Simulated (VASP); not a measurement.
# CoSi2 (Fm-3m) in VASP: a series of runs

The runs below take CoSi2 through single point, with PBEsol.

Program: VASP 6.6.1. These are calculated values, not measurements. Logs are shortened: lines on timing, memory, paths and dates and some standing lists are left out, and cuts for length are marked.

## 1. The cell of the first run

It takes space group Fm-3m (No. 225, cubic). The conventional cell has a = 4.868 Å, b = 4.868 Å, c = 4.868 Å, α = 90.00°, β = 90.00°, γ = 90.00°. Co (site symmetry m-3m) has 8 Si at 2.11 Å within 2.8 Å. Si (site symmetry -43m) has 4 Co at 2.11 Å and 6 Si at 2.43 Å within 2.8 Å.

## 2. Single point, PBEsol

Contents of INCAR:

```
SYSTEM = CoSi2
ALGO     = Normal         ! electronic algorithm
EDIFF    = 1E-7           ! SCF threshold, eV
ENCUT    = 520            ! plane-wave cutoff, eV
GGA      = PS             ! functional
ISIF     = 2              ! what is computed and relaxed
ISMEAR   = 0              ! smearing method
LASPH    = .TRUE.         ! aspherical terms in the spheres
LCHARG   = .FALSE.        ! write CHGCAR
LREAL    = .FALSE.        ! projectors in reciprocal space
LWAVE    = .FALSE.        ! write WAVECAR
NBANDS   = 16             ! bands
NELM     = 60             ! most SCF steps
PREC     = Accurate       ! precision mode
SIGMA    = 0.1            ! smearing width, eV
```

Contents of KPOINTS:

```
k-points
0
G
  14 14 14
  0 0 0
```

Contents of POSCAR:

```
CoSi2
1.0
    0.0000000000      2.4339272430      2.4339272430
    2.4339272430      0.0000000000      2.4339272430
    2.4339272430      2.4339272430      0.0000000000
Co Si
1 2
Direct
    0.0000000000      0.0000000000      0.0000000000
    0.2500000000      0.2500000000      0.2500000000
    0.7500000000      0.7500000000      0.7500000000
```

Potentials or basis: VASP PAW PBE potentials, release 64 (Co, Si).

The run is started by

```
> cat potpaw_PBE.64/Co/POTCAR potpaw_PBE.64/Si/POTCAR > POTCAR
> mpirun -np 1 vasp_std > vasp.out
```

OUTCAR:

```text
SYSTEM = CoSi2
   EDIFF = 1E-7
   ENCUT = 520
   GGA = PS
   ISIF = 2
   ISMEAR = 0
   LASPH = .TRUE.
   LREAL = .FALSE.
   NELM = 60
   PREC = Accurate

 ion  position               nearest neighbor table
   1  0.000  0.000  0.000-   3 2.11   2 2.11   3 2.11   2 2.11   3 2.11   3 2.11   2 2.11   2 2.11

   2  0.250  0.250  0.250-   1 2.11   1 2.11   1 2.11   1 2.11   3 2.43   3 2.43   3 2.43   3 2.43
                             3 2.43   3 2.43
   3  0.750  0.750  0.750-   1 2.11   1 2.11   1 2.11   1 2.11   2 2.43   2 2.43   2 2.43   2 2.43
                             2 2.43   2 2.43

  LATTYP: Found a face centered cubic cell.
 ALAT       =     4.8678544860

  Lattice vectors:

 A1 = (   0.0000000000,   2.4339272430,   2.4339272430)
 A2 = (   2.4339272430,   0.0000000000,   2.4339272430)
 A3 = (   2.4339272430,   2.4339272430,   0.0000000000)

Analysis of symmetry for initial positions (statically):
=====================================================================
 Subroutine PRICEL returns:
 Original cell was already a primitive cell.

 Routine SETGRP: Setting up the symmetry group for a
 face centered cubic supercell.

 Subroutine GETGRP returns: Found 48 space group operations
 (whereof 48 operations were pure point group operations)
 out of a pool of 48 trial point group operations.

The static configuration has the point symmetry O_h .

Analysis of symmetry for dynamics (positions and initial velocities):
=====================================================================
 Subroutine PRICEL returns:
 Original cell was already a primitive cell.

 Routine SETGRP: Setting up the symmetry group for a
 face centered cubic supercell.

 Subroutine GETGRP returns: Found 48 space group operations
 (whereof 48 operations were pure point group operations)
 out of a pool of 48 trial point group operations.

The dynamic configuration has the point symmetry O_h .

 Subroutine INISYM returns: Found 48 space group operations
 (whereof 48 operations are pure point group operations),
 and found     1 'primitive' translations

----------------------------------------------------------------------------------------

                                     Primitive cell

  volume of cell :      28.8372

  direct lattice vectors                    reciprocal lattice vectors
     0.000000000  2.433927243  2.433927243    -0.205429312  0.205429312  0.205429312
     2.433927243  0.000000000  2.433927243     0.205429312 -0.205429312  0.205429312
     2.433927243  2.433927243  0.000000000     0.205429312  0.205429312 -0.205429312

  length of vectors
     3.442092917  3.442092917  3.442092917     0.355814006  0.355814006  0.355814006

  position of ions in fractional coordinates (direct lattice)
     0.000000000  0.000000000  0.000000000
     0.250000000  0.250000000  0.250000000
     0.750000000  0.750000000  0.750000000

  ion indices of the primitive-cell ions
   primitive index   ion index
                 1           1
                 2           2
                 3           3

----------------------------------------------------------------------------------------

 KPOINTS: k-points

Automatic generation of k-mesh.
 Grid dimensions read from file:
 generate k-points for:   14   14   14

 Generating k-lattice:

  Cartesian coordinates                     Fractional coordinates (reciprocal lattice)
    -0.014673522  0.014673522  0.014673522     0.071428571  0.000000000  0.000000000
     0.014673522 -0.014673522  0.014673522     0.000000000  0.071428571  0.000000000
     0.014673522  0.014673522 -0.014673522     0.000000000  0.000000000  0.071428571

  Length of vectors
     0.025415286  0.025415286  0.025415286

  Shift w.r.t. Gamma in fractional coordinates (k-lattice)
     0.000000000  0.000000000  0.000000000

 Subroutine IBZKPT returns following result:
 ===========================================

 Found    104 irreducible k-points:

 Following reciprocal coordinates:
            Coordinates               Weight
  0.000000  0.000000  0.000000      1.000000
  0.071429  0.000000  0.000000      8.000000
  0.142857  0.000000  0.000000      8.000000
  0.214286  0.000000  0.000000      8.000000
  0.285714  0.000000  0.000000      8.000000
  0.357143  0.000000  0.000000      8.000000
[... 16 lines left out ...]
  0.214286  0.142857  0.000000     24.000000
  0.285714  0.142857  0.000000     24.000000
 [... further k-points ...]
   k-points           NKPTS =    104   k-points in BZ     NKDIM =    104   number of bands    NBANDS=     16
   number of dos      NEDOS =    301   number of ions     NIONS =      3
   total plane-waves  NPLWV =  21952
   dimension x,y,z NGX =    28 NGY =   28 NGZ =   28
   dimension x,y,z NGXF=    56 NGYF=   56 NGZF=   56
   ions per type =               1   2
   NGX,Y,Z   is equivalent  to a cutoff of  13.52, 13.52, 13.52 a.u.
   NGXF,Y,Z  is equivalent  to a cutoff of  27.05, 27.05, 27.05 a.u.
 SYSTEM =  CoSi2
   PREC   = accura    normal or accurate (medium, high low for compatibility)
   ISTART =      0    job   : 0-new  1-cont  2-samecut
   ICHARG =      2    charge: 1-file 2-atom 10-const
   ISPIN  =      1    spin polarized calculation?
   LNONCOLLINEAR =      F non collinear calculations
   LSORBIT =      F    spin-orbit coupling
   LASPH  =      T    aspherical Exc in radial PAW
   ENCUT  =  520.0 eV  38.22 Ry    6.18 a.u.   6.40  6.40  6.40*2*pi/ulx,y,z
   NELM   =     60;   NELMIN=  2; NELMDL= -5     # of ELM steps
   EDIFF  = 0.1E-06   stopping-criterion for ELM
   LREAL  =      F    real-space projection
   EDIFFG = 0.1E-05   stopping-criterion for IOM
   NSW    =      0    number of steps for IOM
   IBRION =     -1    ionic relax: 0-MD 1-quasi-New 2-CG
   NFREE  =      0    steps in history (QN), initial steepest desc. (CG)
   ISIF   =      2    stress and relaxation
   ISYM   =      2    0-nonsym 1-usesym 2-fastsym
   POTIM  = 0.5000    time-step for ionic-motion
   TEBEG  =    0.0;   TEEND  =   0.0 temperature during run
   PSTRESS=    0.0 pullay stress
   NELECT =      17.0000    total number of electrons
   NUPDOWN=      -1.0000    fix difference up-down
   EMIN   =  10.00;   EMAX   =-10.00  energy-range for DOS
   EFERMI =   0.00;   METHOD = LEGACY
   ISMEAR =     0;   SIGMA  =   0.10  broadening in eV -4-tet -1-fermi 0-gaus
   EFERMI_NEDOS =   21; number of points for ismear=-14 and -15
   IALGO  =     38    algorithm
   IMIX   =      4    mixing-type and parameters
     AMIX     =   0.40;   BMIX     =  1.00
     AMIX_MAG =   1.60;   BMIX_MAG =  1.00
  volume/ion in A,a.u.               =       9.61        64.87
  Fermi-wavevector in a.u.,A,eV,Ry     =   1.372693  2.594014 25.637284  1.884287
  Thomas-Fermi vector in A             =   2.498277
   LORBIT       =      0    0 simple, 1 ext, 2 COOP (PROOUT), +10 PAW based schemes
   GGA     = PS    functional components
   LHFCALC =     F    Hartree Fock is set to
   AEXX    =    0.0000 exact exchange contribution
   IVDW    =     0    specifies the selected vdW correction
   LEPSILON=     F    determine dielectric tensor
   LRPA    =     F    only Hartree local field effects (RPA)
 non-spin polarized calculation
 Gauss-broadening in eV      SIGMA  =   0.10
  energy-cutoff  :      520.00
  volume of cell :       28.84
 maximum number of plane-waves:       793
 NGX is ok and might be reduce to    28
   NGX = 13   NGY = 13   NGZ = 13

 number of electron      16.9999997 magnetization

 Free energy of the ion-electron system (eV)
  ---------------------------------------------------
  ext. energy  EPLUGINS =         0.00000000
  ---------------------------------------------------
  free energy    TOTEN  =       -19.03702847 eV

  energy without entropy =      -19.03264243  energy(sigma->0) =      -19.03483545

 E-fermi :  14.4012     XC(G=0): -13.2248

 val. band max:       14.3815627784   @ k =   0.2143   0.1429   0.0000
 cond. band min:      14.4107184764   @ k =   0.2857   0.1429   0.0000
 fundamental gap:      0.0291556980
 Fermi energy:        14.4011670868

 k-point     1 :       0.0000    0.0000    0.0000
  band No.  band energies     occupation
      1      -1.1671      2.00000
      2       8.8022      2.00000
      3       8.8022      2.00000
      4       8.8022      2.00000
      5      11.2676      2.00000
      6      11.2676      2.00000
[... 8 lines left out ...]
     15      21.5646      0.00000
     16      21.5646      0.00000

 k-point     2 :       0.0714    0.0000    0.0000
  band No.  band energies     occupation
      1      -1.0707      2.00000
      2       8.6609      2.00000
      3       8.8375      2.00000
      4       8.8375      2.00000
      5      11.2353      2.00000
      6      11.2353      2.00000
[... 8 lines left out ...]
     15      21.0119      0.00000
     16      21.5044      0.00000

 k-point     3 :       0.1429    0.0000    0.0000
  band No.  band energies     occupation
      1      -0.7831      2.00000
      2       8.2434      2.00000
      3       8.9339      2.00000
      4       8.9339      2.00000
      5      11.1620      2.00000
      6      11.1620      2.00000
[... 8 lines left out ...]
     15      20.8201      0.00000
     16      22.1749      0.00000

 k-point     4 :       0.2143    0.0000    0.0000
  band No.  band energies     occupation
      1      -0.3094      2.00000
      2       7.5643      2.00000
      3       9.0619      2.00000
      4       9.0619      2.00000
      5      11.1100      2.00000
      6      11.1100      2.00000
[... 8 lines left out ...]
     15      21.3718      0.00000
     16      23.4386      0.00000

 k-point     5 :       0.2857    0.0000    0.0000
  band No.  band energies     occupation
      1       0.3411      2.00000
      2       6.6514      2.00000
      3       9.1753      2.00000
      4       9.1753      2.00000
      5      11.1564      2.00000
      6      11.1564      2.00000
[... 8 lines left out ...]
     15      22.5930      0.00000
     16      24.6865      0.00000

 k-point     6 :       0.3571    0.0000    0.0000
  band No.  band energies     occupation
      1       1.1533      2.00000
      2       5.5698      2.00000
      3       9.2379      2.00000
      4       9.2379      2.00000
      5      11.3436      2.00000
      6      11.3436      2.00000
[... 8 lines left out ...]
     15      23.9419      0.00000
     16      25.9856      0.00000
[... 267 lines left out ...]
 k-point    21 :      -0.0714    0.0714    0.0000
  band No.  band energies     occupation
      1      -0.9106      2.00000
      2       8.4712      2.00000
      3       8.8212      2.00000
      4       8.9275      2.00000
      5      11.1002      2.00000
      6      11.2723      2.00000
[... 8 lines left out ...]
     15      21.2072      0.00000
     16      22.0147      0.00000

 k-point    22 :       0.1429    0.1429    0.0000
  band No.  band energies     occupation
      1      -0.6550      2.00000
      2       8.3529      2.00000
      3       8.8786      2.00000
      4       8.8786      2.00000
      5      10.7243      2.00000
      6      11.4330      2.00000
[... 8 lines left out ...]
     15      22.5116      0.00000
     16      22.5116      0.00000

 k-point    23 :       0.2143    0.1429    0.0000
  band No.  band energies     occupation
      1      -0.3069      2.00000
      2       7.9894      2.00000
      3       8.9457      2.00000
      4       8.9773      2.00000
      5      10.4614      2.00000
      6      11.4983      2.00000
[... 8 lines left out ...]
     15      22.9523      0.00000
     16      23.5271      0.00000

 k-point    24 :       0.2857    0.1429    0.0000
  band No.  band energies     occupation
      1       0.2232      2.00000
      2       7.3467      2.00000
      3       9.0453      2.00000
      4       9.0731      2.00000
      5      10.3043      2.00000
      6      11.5711      2.00000
[... 8 lines left out ...]
     15      24.0153      0.00000
     16      24.9718      0.00000

 [... further k-points ...]

------------------------ aborting loop because EDIFF is reached ----------------------------------------

  FORCE on cell =-STRESS in cart. coord.  units (eV):
  Direction    XX          YY          ZZ          XY          YZ          ZX
  --------------------------------------------------------------------------------------
  -------------------------------------------------------------------------------------
  Total       16.3579530     16.3579530     16.3579530     -0.0000000     -0.0000000     -0.0000000
  in kB      908.8386049    908.8386049    908.8386049     -0.0000000     -0.0000000     -0.0000000
  external PRESSURE =     908.8386049 kB  Pullay stress =       0.0000000 kB

 VOLUME and BASIS-vectors are now :
 -----------------------------------------------------------------------------
  energy-cutoff  :      520.00
  volume of cell :       28.84
      direct lattice vectors                 reciprocal lattice vectors
     0.000000000  2.433927243  2.433927243    -0.205429312  0.205429312  0.205429312
     2.433927243  0.000000000  2.433927243     0.205429312 -0.205429312  0.205429312
     2.433927243  2.433927243  0.000000000     0.205429312  0.205429312 -0.205429312

 POSITION                                       TOTAL-FORCE (eV/Angst)
 -----------------------------------------------------------------------------------
      0.00000      0.00000      0.00000         0.000000      0.000000      0.000000
      1.21696      1.21696      1.21696         0.000000      0.000000      0.000000
      3.65089      3.65089      3.65089        -0.000000     -0.000000     -0.000000
 -----------------------------------------------------------------------------------
    total drift:                               -0.000000     -0.000000      0.000000

  FREE ENERGIE OF THE ION-ELECTRON SYSTEM (eV)
  ---------------------------------------------------
  free  energy   TOTEN  =       -19.0370284719 eV

  energy  without entropy=      -19.0326424285  energy(sigma->0) =      -19.03483545
```

Wall time 73 s (1 thread of Intel Xeon Platinum 8488C (Sapphire Rapids), shared host); peak memory 0.18 GiB.

What came out:

```
Free energy            : -19.0370 eV
Pressure               : 90.9 GPa
Band gap on the k mesh : zero (an odd number of electrons rules out a gap without spin polarisation)
```

Caveat: the cell stands under pressure; the PAW data sets were made with another functional, which shifts forces and pressure a little; the run has no spin polarisation. Spin polarisation is off, so any magnetic state and its effect on volume and gap are missing.

## 3. Single point, PBEsol

This run uses another cell than the first one, of 10.49 Å³/atom.

Contents of INCAR:

```
  PREC = Accurate
  ENCUT = 520
  EDIFF = 1E-6
  ISMEAR = 0
  SIGMA = 0.1
  LREAL = F
  LASPH = T
  NELM = 80
  ALGO = Normal
  ISIF = 2
  LWAVE = F
  LCHARG = F
  GGA = PS
  NBANDS = 16
```

Contents of KPOINTS:

```
Automatic mesh
0
Gamma
  14 14 14
```

Contents of POSCAR:

```
CoSi2
1.0
    0.0000000000      2.5054896505      2.5054896505
    2.5054896505      0.0000000000      2.5054896505
    2.5054896505      2.5054896505      0.0000000000
Co Si
1 2
Direct
    0.0000000000      0.0000000000      0.0000000000
    0.2500000000      0.2500000000      0.2500000000
    0.7500000000      0.7500000000      0.7500000000
```

Potentials or basis: VASP PAW PBE potentials, release 64 (Co, Si).

The run is started by

```
> cat potpaw_PBE.64/Co/POTCAR potpaw_PBE.64/Si/POTCAR > POTCAR
> mpirun -np 1 vasp_std > vasp.out
```

It took 65 s on 1 thread of Intel Xeon Platinum 8488C (Sapphire Rapids), shared host; peak memory 0.18 GiB.

It converged, with:

- Free energy: -20.1708 eV
- Pressure: 50.5 GPa
- Band gap on the k mesh: zero (an odd number of electrons rules out a gap without spin polarisation)

Levels at points of the mesh, in eV from the Fermi level:
| k point | band 7 | band 8 | band 9 | band 10 | band 11 | band 12 |
| --- | --- | --- | --- | --- | --- | --- |
| (0.00, 0.00, 0.00) | 2.96 | 3.40 | 3.40 | 3.40 | 4.29 | 4.29 |
| (0.50, 0.00, 0.00) | -2.29 | -0.56 | -0.56 | 3.26 | 4.05 | 4.05 |
| (0.50, 0.50, 0.00) | -2.62 | -2.59 | -1.88 | 2.50 | 2.96 | 8.75 |

Caveat: the cell stands under pressure; the PAW data sets were made with another functional, which shifts forces and pressure a little; the run has no spin polarisation.
